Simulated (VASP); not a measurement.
# Si4Se3 (P6/mmm) in VASP: notebook

The runs below take Si4Se3 through single point, relaxation of cell and atoms, with PBE.

Everything below comes from runs of VASP 6.6.1. Logs are shortened: lines on timing, memory, paths and dates and some standing lists are left out, and cuts for length are marked.

## (1) The cell of the first run

Symmetry: P6/mmm, No. 191, hexagonal system. The conventional cell has a = 6.040 Å, b = 6.040 Å, c = 4.491 Å, α = 90.00°, β = 90.00°, γ = 120.00°. Si (site symmetry 6mm) has 2 Si at 2.22 to 2.27 Å within 2.9 Å. Within 3.7 Å of Si (site symmetry -6m2) lie 6 Se at 2.84 Å and 9 Si at 3.49 to 3.66 Å. Se (site symmetry mmm) has 8 Si at 2.84 to 3.23 Å and 4 Se at 3.02 Å within 3.7 Å.

The cell was generated, and may not be a known phase.

## (2) Single point, PBE

INCAR reads:

```
ALGO     = Normal         # electronic algorithm
EDIFF    = 1E-6           # SCF threshold, eV
ENCUT    = 500            # plane-wave cutoff, eV
GGA      = PE             # functional
GGA_COMPAT= False        
ISIF     = 2              # what is computed and relaxed
ISMEAR   = 0              # smearing method
LASPH    = True           # aspherical terms in the spheres
LCHARG   = True           # write CHGCAR
LELF     = True           # ELF
LREAL    = False          # projectors in reciprocal space
LVHAR    = True         
LWAVE    = False          # write WAVECAR
NBANDS   = 26             # bands
NELM     = 120            # most SCF steps
PREC     = Accurate       # precision mode
SIGMA    = 0.2            # smearing width, eV
```

KPOINTS reads:

```
k-points
0
Gamma
  4 4 3
```

POSCAR reads:

```
Si4Se3
1.0
    6.0402960778     -0.0000000031      0.0000000000
   -3.0201480362      5.2310498513      0.0000000000
    0.0000000000      0.0000000000      4.4908014204
Si Se
4 3
Direct
    0.0000000000      0.0000000000      0.2529531465
    0.0000000000      0.0000000000      0.7470468535
    0.3333333333      0.6666666667      0.5000000000
    0.6666666667      0.3333333333      0.5000000000
    0.5000000000      0.0000000000      0.0000000000
    0.0000000000      0.5000000000      0.0000000000
    0.5000000000      0.5000000000      0.0000000000
```

Potentials or basis: VASP PAW PBE potentials, release 64 (Si, Se).

Launch:

```console
cat potpaw_PBE.64/Si/POTCAR potpaw_PBE.64/Se/POTCAR > POTCAR
mpirun -np 1 vasp_std > vasp.out
```

OUTCAR:

```text
EDIFF = 1E-6
   ENCUT = 500
   GGA = PE
   ISIF = 2
   ISMEAR = 0
   LASPH = True
   LREAL = False
   NELM = 120
   PREC = Accurate

 ion  position               nearest neighbor table
   1  0.000  0.000  0.253-   2 2.22   2 2.27
   2  0.000  0.000  0.747-   1 2.22   1 2.27
   3  0.333  0.667  0.500-   5 2.84   5 2.84   6 2.84   6 2.84   7 2.84   7 2.84
   4  0.667  0.333  0.500-   5 2.84   5 2.84   6 2.84   6 2.84   7 2.84   7 2.84
   5  0.500  0.000  0.000-   3 2.84   4 2.84   3 2.84   4 2.84
   6  0.000  0.500  0.000-   3 2.84   4 2.84   3 2.84   4 2.84
   7  0.500  0.500  0.000-   3 2.84   4 2.84   3 2.84   4 2.84

  LATTYP: Found a hexagonal cell.
 ALAT       =     6.0402960778
 C/A-ratio  =     0.7434737242

  Lattice vectors:

 A1 = (   6.0402960778,  -0.0000000031,   0.0000000000)
 A2 = (  -3.0201480362,   5.2310498513,   0.0000000000)
 A3 = (   0.0000000000,   0.0000000000,   4.4908014204)

Analysis of symmetry for initial positions (statically):
=====================================================================
 Subroutine PRICEL returns:
 Original cell was already a primitive cell.

 Routine SETGRP: Setting up the symmetry group for a
 hexagonal supercell.

 Subroutine GETGRP returns: Found 24 space group operations
 (whereof 24 operations were pure point group operations)
 out of a pool of 24 trial point group operations.

The static configuration has the point symmetry D_6h.

Analysis of symmetry for dynamics (positions and initial velocities):
=====================================================================
 Subroutine PRICEL returns:
 Original cell was already a primitive cell.

 Routine SETGRP: Setting up the symmetry group for a
 hexagonal supercell.

 Subroutine GETGRP returns: Found 24 space group operations
 (whereof 24 operations were pure point group operations)
 out of a pool of 24 trial point group operations.

The dynamic configuration has the point symmetry D_6h.

 Subroutine INISYM returns: Found 24 space group operations
 (whereof 24 operations are pure point group operations),
 and found     1 'primitive' translations

----------------------------------------------------------------------------------------

                                     Primitive cell

  volume of cell :     141.8963

  direct lattice vectors                    reciprocal lattice vectors
     6.040296078 -0.000000003  0.000000000     0.165554799  0.095583107  0.000000000
    -3.020148036  5.231049851  0.000000000     0.000000000  0.191166215  0.000000000
     0.000000000  0.000000000  4.490801420     0.000000000  0.000000000  0.222677404

  length of vectors
     6.040296078  6.040296078  4.490801420     0.191166215  0.191166215  0.222677404

  position of ions in fractional coordinates (direct lattice)
     0.000000000  0.000000000  0.252953146
     0.000000000  0.000000000  0.747046854
     0.333333333  0.666666667  0.500000000
     0.666666667  0.333333333  0.500000000
     0.500000000  1.000000000  0.000000000
     0.000000000  0.500000000  0.000000000
     0.500000000  0.500000000  0.000000000

  ion indices of the primitive-cell ions
   primitive index   ion index
                 1           1
                 2           2
                 3           3
                 4           4
                 5           5
                 6           6
                 7           7

----------------------------------------------------------------------------------------

 KPOINTS: k-points

Automatic generation of k-mesh.
 Grid dimensions read from file:
 generate k-points for:    4    4    3

 Generating k-lattice:

  Cartesian coordinates                     Fractional coordinates (reciprocal lattice)
     0.041388700  0.023895777  0.000000000     0.250000000  0.000000000  0.000000000
     0.000000000  0.047791554  0.000000000    -0.000000000  0.250000000  0.000000000
     0.000000000  0.000000000  0.074225801     0.000000000  0.000000000  0.333333333

  Length of vectors
     0.047791554  0.047791554  0.074225801

  Shift w.r.t. Gamma in fractional coordinates (k-lattice)
     0.000000000  0.000000000  0.000000000

 Subroutine IBZKPT returns following result:
 ===========================================

 Found      8 irreducible k-points:

 Following reciprocal coordinates:
            Coordinates               Weight
  0.000000  0.000000  0.000000      1.000000
  0.250000 -0.000000  0.000000      6.000000
  0.500000 -0.000000  0.000000      3.000000
  0.250000  0.250000  0.000000      6.000000
  0.000000  0.000000  0.333333      2.000000
  0.250000 -0.000000  0.333333     12.000000
  0.500000 -0.000000  0.333333      6.000000
  0.250000  0.250000  0.333333     12.000000
   k-points           NKPTS =      8   k-points in BZ     NKDIM =      8   number of bands    NBANDS=     26
   number of dos      NEDOS =    301   number of ions     NIONS =      7
   total plane-waves  NPLWV =  82944
   dimension x,y,z NGX =    48 NGY =   48 NGZ =   36
   dimension x,y,z NGXF=    96 NGYF=   96 NGZF=   72
   ions per type =               4   3
   NGX,Y,Z   is equivalent  to a cutoff of  13.21, 13.21, 13.33 a.u.
   NGXF,Y,Z  is equivalent  to a cutoff of  26.42, 26.42, 26.65 a.u.
 SYSTEM =  unknown system
   PREC   = accura    normal or accurate (medium, high low for compatibility)
   ISTART =      0    job   : 0-new  1-cont  2-samecut
   ICHARG =      2    charge: 1-file 2-atom 10-const
   ISPIN  =      1    spin polarized calculation?
   LNONCOLLINEAR =      F non collinear calculations
   LSORBIT =      F    spin-orbit coupling
   LASPH  =      T    aspherical Exc in radial PAW
   ENCUT  =  500.0 eV  36.75 Ry    6.06 a.u.  11.01 11.01  8.19*2*pi/ulx,y,z
   NELM   =    120;   NELMIN=  2; NELMDL= -5     # of ELM steps
   EDIFF  = 0.1E-05   stopping-criterion for ELM
   LREAL  =      F    real-space projection
   EDIFFG = 0.1E-04   stopping-criterion for IOM
   NSW    =      0    number of steps for IOM
   IBRION =     -1    ionic relax: 0-MD 1-quasi-New 2-CG
   NFREE  =      0    steps in history (QN), initial steepest desc. (CG)
   ISIF   =      2    stress and relaxation
   ISYM   =      2    0-nonsym 1-usesym 2-fastsym
   POTIM  = 0.5000    time-step for ionic-motion
   TEBEG  =    0.0;   TEEND  =   0.0 temperature during run
   PSTRESS=    0.0 pullay stress
   NELECT =      34.0000    total number of electrons
   NUPDOWN=      -1.0000    fix difference up-down
   EMIN   =  10.00;   EMAX   =-10.00  energy-range for DOS
   EFERMI =   0.00;   METHOD = LEGACY
   ISMEAR =     0;   SIGMA  =   0.20  broadening in eV -4-tet -1-fermi 0-gaus
   EFERMI_NEDOS =   21; number of points for ismear=-14 and -15
   IALGO  =     38    algorithm
   IMIX   =      4    mixing-type and parameters
     AMIX     =   0.40;   BMIX     =  1.00
     AMIX_MAG =   1.60;   BMIX_MAG =  1.00
  volume/ion in A,a.u.               =      20.27       136.79
  Fermi-wavevector in a.u.,A,eV,Ry     =   1.016820  1.921512 14.067380  1.033923
  Thomas-Fermi vector in A             =   2.150186
   LORBIT       =      0    0 simple, 1 ext, 2 COOP (PROOUT), +10 PAW based schemes
   GGA     = PE    functional components
   LHFCALC =     F    Hartree Fock is set to
   AEXX    =    0.0000 exact exchange contribution
   IVDW    =     0    specifies the selected vdW correction
   LEPSILON=     F    determine dielectric tensor
   LRPA    =     F    only Hartree local field effects (RPA)
 non-spin polarized calculation
 Gauss-broadening in eV      SIGMA  =   0.20
  energy-cutoff  :      500.00
  volume of cell :      141.90
 maximum number of plane-waves:      3613
 NGX is ok and might be reduce to    48

 number of electron      33.9999998 magnetization

 Free energy of the ion-electron system (eV)
  ---------------------------------------------------
  ext. energy  EPLUGINS =         0.00000000
  ---------------------------------------------------
  free energy    TOTEN  =       -26.60550761 eV

  energy without entropy =      -26.50968151  energy(sigma->0) =      -26.55759456

 E-fermi :   5.9479     XC(G=0): -10.0966

 val. band max:        5.8115640202   @ k =   0.2500  -0.0000   0.3333
 cond. band min:       5.9734621569   @ k =   0.0000   0.0000   0.0000
 fundamental gap:      0.1618981367
 Fermi energy:         5.9479368104

 k-point     1 :       0.0000    0.0000    0.0000
  band No.  band energies     occupation
      1      -9.2544      2.00000
      2      -6.6083      2.00000
      3      -6.6083      2.00000
      4      -3.7041      2.00000
      5      -2.5061      2.00000
      6      -0.4043      2.00000
[... 18 lines left out ...]
     25       9.8287      0.00000
     26       9.8287      0.00000

 k-point     2 :       0.2500   -0.0000    0.0000
  band No.  band energies     occupation
      1      -9.0144      2.00000
      2      -7.1725      2.00000
      3      -6.6502      2.00000
      4      -3.9647      2.00000
      5      -1.8065      2.00000
      6      -0.4140      2.00000
[... 18 lines left out ...]
     25       9.4322      0.00000
     26       9.5614      0.00000

 k-point     3 :       0.5000   -0.0000    0.0000
  band No.  band energies     occupation
      1      -8.5517      2.00000
      2      -7.8988      2.00000
      3      -6.6906      2.00000
      4      -4.1659      2.00000
      5      -1.0256      2.00000
      6      -0.2304      2.00000
[... 18 lines left out ...]
     25       9.5693      0.00000
     26       9.6102      0.00000

 k-point     4 :       0.2500    0.2500    0.0000
  band No.  band energies     occupation
      1      -8.5836      2.00000
      2      -7.7983      2.00000
      3      -6.8098      2.00000
      4      -4.0574      2.00000
      5      -1.0167      2.00000
      6      -0.3210      2.00000
[... 18 lines left out ...]
     25       9.8353      0.00000
     26       9.8421      0.00000

 k-point     5 :       0.0000    0.0000    0.3333
  band No.  band energies     occupation
      1      -8.9840      2.00000
      2      -6.4898      2.00000
      3      -6.4898      2.00000
      4      -3.6618      2.00000
      5      -2.4732      2.00000
      6      -1.7558      2.00000
[... 18 lines left out ...]
     25       9.7902      0.00000
     26       9.8388      0.00000

 k-point     6 :       0.2500   -0.0000    0.3333
  band No.  band energies     occupation
      1      -8.7527      2.00000
      2      -6.9972      2.00000
      3      -6.5278      2.00000
      4      -3.5273      2.00000
      5      -2.6794      2.00000
      6      -1.4075      2.00000
[... 18 lines left out ...]
     25       9.4369      0.00000
     26      10.3977      0.00000

 k-point     7 :       0.5000   -0.0000    0.3333
  band No.  band energies     occupation
      1      -8.3134      2.00000
      2      -7.6694      2.00000
      3      -6.5646      2.00000
      4      -3.4776      2.00000
      5      -2.3964      2.00000
      6      -2.0167      2.00000
[... 18 lines left out ...]
     25       9.1934      0.00000
     26      10.0954      0.00000

 k-point     8 :       0.2500    0.2500    0.3333
  band No.  band energies     occupation
      1      -8.3400      2.00000
      2      -7.5881      2.00000
      3      -6.6503      2.00000
      4      -3.4247      2.00000
      5      -2.4464      2.00000
      6      -1.6585      2.00000
[... 18 lines left out ...]
     25       8.9262      0.00000
     26      10.4571      0.00000

------------------------ aborting loop because EDIFF is reached ----------------------------------------

  FORCE on cell =-STRESS in cart. coord.  units (eV):
  Direction    XX          YY          ZZ          XY          YZ          ZX
  --------------------------------------------------------------------------------------
  -------------------------------------------------------------------------------------
  Total       -0.0217524     -0.0217524     -0.0404467     -0.0000000     -0.0000000      0.0000000
  in kB       -0.2456101     -0.2456101     -0.4566913     -0.0000000     -0.0000000      0.0000000
  external PRESSURE =      -0.3159705 kB  Pullay stress =       0.0000000 kB

 VOLUME and BASIS-vectors are now :
 -----------------------------------------------------------------------------
  energy-cutoff  :      500.00
  volume of cell :      141.90
      direct lattice vectors                 reciprocal lattice vectors
     6.040296078 -0.000000003  0.000000000     0.165554799  0.095583107  0.000000000
    -3.020148036  5.231049851  0.000000000     0.000000000  0.191166215  0.000000000
     0.000000000  0.000000000  4.490801420     0.000000000  0.000000000  0.222677404

 POSITION                                       TOTAL-FORCE (eV/Angst)
 -----------------------------------------------------------------------------------
      0.00000      0.00000      1.13596        -0.000000     -0.000000     -0.013262
      0.00000      0.00000      3.35484        -0.000000      0.000000      0.013262
      0.00000      3.48737      2.24540        -0.000000     -0.000000     -0.000000
      3.02015      1.74368      2.24540         0.000000      0.000000      0.000000
      3.02015     -0.00000      0.00000        -0.000000     -0.000000     -0.000000
     -1.51007      2.61552      0.00000        -0.000000     -0.000000     -0.000000
      1.51007      2.61552      0.00000        -0.000000     -0.000000     -0.000000
 -----------------------------------------------------------------------------------
    total drift:                               -0.000000      0.000000      0.000000

  FREE ENERGIE OF THE ION-ELECTRON SYSTEM (eV)
  ---------------------------------------------------
  free  energy   TOTEN  =       -26.6055076134 eV

  energy  without entropy=      -26.5096815132  energy(sigma->0) =      -26.55759456
```

Wall time 59 s (1 thread of Intel Xeon 8259CL, shared host); peak memory 0.26 GiB.

Results:

```
Free energy            : -26.6055 eV
Pressure               : 0.0 GPa
Largest force          : 0.013 eV/Å
Band gap on the k mesh : zero (bands 17 and 18 overlap by 1.22 eV)
```

Forces on the atoms (eV/Å):
```
Si   0.000  0.000 -0.013
Si   0.000  0.000  0.013
Si   0.000  0.000  0.000
Si   0.000  0.000  0.000
Se   0.000  0.000  0.000
Se   0.000  0.000  0.000
Se   0.000  0.000  0.000
```

Caveat: the k points lie up to 0.47 Å⁻¹ apart, too coarse for converged energies and pressures of a metal.

## (3) Relaxation of cell and atoms, PBE

This run uses another cell than the first one, of 22.02 Å³/atom.

INCAR reads:

```
  PREC = Accurate
  ENCUT = 500
  EDIFF = 1E-7
  ISMEAR = 0
  SIGMA = 0.2
  LREAL = F
  LASPH = T
  NELM = 120
  ALGO = Normal
  ISIF = 3
  LWAVE = F
  LCHARG = F
  GGA = PE
  IBRION = 2
  NSW = 36
  EDIFFG = -0.08
  GGA_COMPAT = F
  NELMIN = 4
```

KPOINTS reads:

```
regular mesh
0
Gamma
  4 4 3
```

POSCAR reads:

```
Si4Se3
1.0
    5.5978642900      0.0000000000      0.0000000000
   -2.7989321400      4.8478926800      0.0000000000
    0.0000000000      0.0000000000      5.6804669800
Si Se
4 3
Direct
    0.0000000000      0.0000000000      0.2596834300
    0.0000000000      0.0000000000      0.7403165700
    0.3333333300      0.6666666700      0.5000000000
    0.6666666700      0.3333333300      0.5000000000
    0.5000000000      0.0000000000      0.0000000000
    0.0000000000      0.5000000000      0.0000000000
    0.5000000000      0.5000000000      0.0000000000
```

Potentials or basis: VASP PAW PBE potentials, release 64 (Si, Se).

Launch:

```console
cat potpaw_PBE.64/Si/POTCAR potpaw_PBE.64/Se/POTCAR > POTCAR
mpirun -np 1 vasp_std > vasp.out
```

Wall time 4.8 min (1 thread of Intel Xeon 8481C, shared host); peak memory 0.27 GiB.

Results (log left out):

* Free energy: -26.6047 eV
* Relaxed volume: 20.22 Å³/atom
* Relaxed cell: a = 6.029 Å, b = 6.029 Å, c = 4.496 Å, α = 90.00°, β = 90.00°, γ = 120.00°
* Space group after relaxing (to 0.1 Å): P6/mmm (No. 191)
* Energy gained by relaxing: 197.4 meV/atom
* Ionic steps: 12
* Pressure after relaxing: 0.0 GPa
* Largest force after relaxing: 0.023 eV/Å
* Band gap on the k mesh: zero (bands 17 and 18 overlap by 1.27 eV)

Forces on the atoms (eV/Å):
```
Si   0.000  0.000  0.023
Si   0.000  0.000 -0.023
Si   0.000  0.000  0.000
Si   0.000  0.000  0.000
Se   0.000  0.000  0.000
Se   0.000  0.000  0.000
Se   0.000  0.000  0.000
```

Stress tensor (GPa, compression positive):
```
 0.11  0.00  0.00
 0.00  0.11  0.00
 0.00  0.00 -0.09
```

Step by step:
| step | energy change (eV) | largest force (eV/Å) | pressure (GPa) | volume (Å³) |
| --- | --- | --- | --- | --- |
| 1 | 0.0000 | 0.4488 | -4.31 | 154.16 |
| 2 | -0.4941 | 0.3471 | -1.01 | 141.20 |
| 3 | -0.6398 | 0.0657 | 2.03 | 133.62 |
| 4 | -0.6492 | 0.0631 | 3.27 | 131.23 |
| 5 | -0.9416 | 1.1081 | 3.74 | 130.44 |
| 6 | -0.9357 | 2.8412 | 5.89 | 129.36 |
| 7 | -0.9808 | 1.8422 | 4.56 | 129.95 |
| 8 | -1.2683 | 0.9842 | 1.87 | 135.57 |
| 9 | -1.3405 | 1.1684 | -0.03 | 143.19 |
| 10 | -1.3775 | 0.0596 | 0.50 | 140.05 |
| 11 | -1.3788 | 0.2303 | 0.38 | 140.57 |
| 12 | -1.3819 | 0.0226 | 0.04 | 141.51 |

Final structure:
```
Si Se
1.0
     6.02851    0.00000    0.00000
    -3.01425    5.22084    0.00000
     0.00000    0.00000    4.49615
Si Se
4 3
Direct
  0.00000 0.00000 0.25270
  0.00000 0.00000 0.74730
  0.33333 0.66667 0.50000
  0.66667 0.33333 0.50000
  0.50000 0.00000 0.00000
  0.00000 0.50000 0.00000
  0.50000 0.50000 0.00000
```

Levels at points of the mesh, in eV from the Fermi level:
```csv
k point,band 13,band 14,band 15,band 16,band 17,band 18,band 19,band 20,band 21
"(0.00, 0.00, 0.00)",-2.23,-1.45,-0.47,-0.47,-0.42,0.05,0.05,0.44,0.90
"(0.50, 0.00, 0.00)",-2.95,-2.41,-1.92,-1.66,-1.39,-0.68,0.69,1.40,1.52
```

Caveat: the k points lie up to 0.47 Å⁻¹ apart in the final cell, too coarse for converged energies and pressures of a metal; a cell axis changed by over 15 % at a fixed basis, so the end point is rough.

The gap in the log of VASP goes by the Fermi energy; the results here count the filled bands.